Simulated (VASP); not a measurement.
# AlSi8O16 (a cell with a defect): single point with LDA

AlSi8O16 (a cell with a defect):

```
Si O Al
1.0
     0.00000    5.08139    7.09441
     5.08139    0.00000    7.09441
     5.08139    5.08139    0.00000
Si O Al
8 16 1
Direct
  0.25864 0.24830 0.45057
  0.74350 0.75087 0.95708
  0.08035 0.66302 0.12985
  0.57775 0.16955 0.62567
  0.42471 0.82982 0.37205
  0.92138 0.33621 0.87223
  0.00077 0.00001 0.28587
  0.50091 0.49934 0.79472
  0.09804 0.23623 0.66894
  0.58017 0.73393 0.16597
  0.49269 0.33468 0.75550
  0.99329 0.83162 0.25802
  0.41724 0.26848 0.48368
  0.89952 0.76520 0.00815
  0.19477 0.88593 0.39842
  0.70738 0.37482 0.88527
  0.01283 0.16312 0.07842
  0.51070 0.66141 0.58028
  0.38991 0.03996 0.36062
  0.88478 0.54740 0.85679
  0.29198 0.62753 0.96382
  0.80344 0.11960 0.47238
  0.12011 0.44926 0.28494
  0.61677 0.95632 0.78550
  0.00332 0.99813 0.70906
```

- Program: VASP 6.6.1
- Task: single point
- Functional: LDA
- Potentials or basis: VASP PAW LDA potentials, release 64 (Si, O, Al)
- Cutoff: 520 eV
- k mesh: 1 × 1 × 1, shifted
- Occupations: fermi-dirac, width 0.01 eV
- Spin: no spin polarisation
- Dipole correction: no
- Charge: 1
- Further INCAR settings: ALGO = Normal; EDIFF = 1e-06; NBANDS = 84; NELECT = 130.0

| Property | Result |
| --- | --- |
| Largest force | 0.363 eV/Å |

Forces in eV/Å, atoms in the order of the input:
```
Si  -0.028 -0.025 -0.001
Si  -0.033 -0.044 -0.022
Si   0.060  0.011 -0.021
Si   0.023 -0.012  0.017
Si  -0.019  0.032  0.015
Si   0.009  0.049  0.001
Si   0.063  0.059  0.002
Si   0.010  0.016  0.003
O    0.108 -0.074  0.101
O    0.181  0.007  0.314
O   -0.188  0.022  0.264
O   -0.192 -0.031  0.260
O   -0.014  0.176 -0.295
O   -0.100  0.121 -0.095
O    0.060 -0.133  0.144
O   -0.100 -0.141  0.256
O   -0.016 -0.182 -0.251
O    0.036 -0.179 -0.260
O    0.190  0.008 -0.278
O    0.188  0.023 -0.272
O   -0.153 -0.100 -0.253
O   -0.110  0.095 -0.190
O    0.029  0.195  0.283
O    0.040  0.190  0.271
Al  -0.044 -0.085  0.007
```

Levels at points of the mesh, in eV from the Fermi level:
```csv
k point,band 63,band 64,band 65,band 66,band 67,band 68
"(0.25, 0.25, 0.25)",-2.92,-2.68,-0.31,3.38,3.82,3.92
```

Wall time 5.5 min on 1 thread of Intel(R) Xeon(R) Processor (Emerald Rapids), on a shared host, peak memory 0.46 GiB.

Caveat: the cell carries a net charge on a neutralising background, which shifts energy and pressure; the cell is charged against a uniform background, so pressure and absolute levels hang on convention.
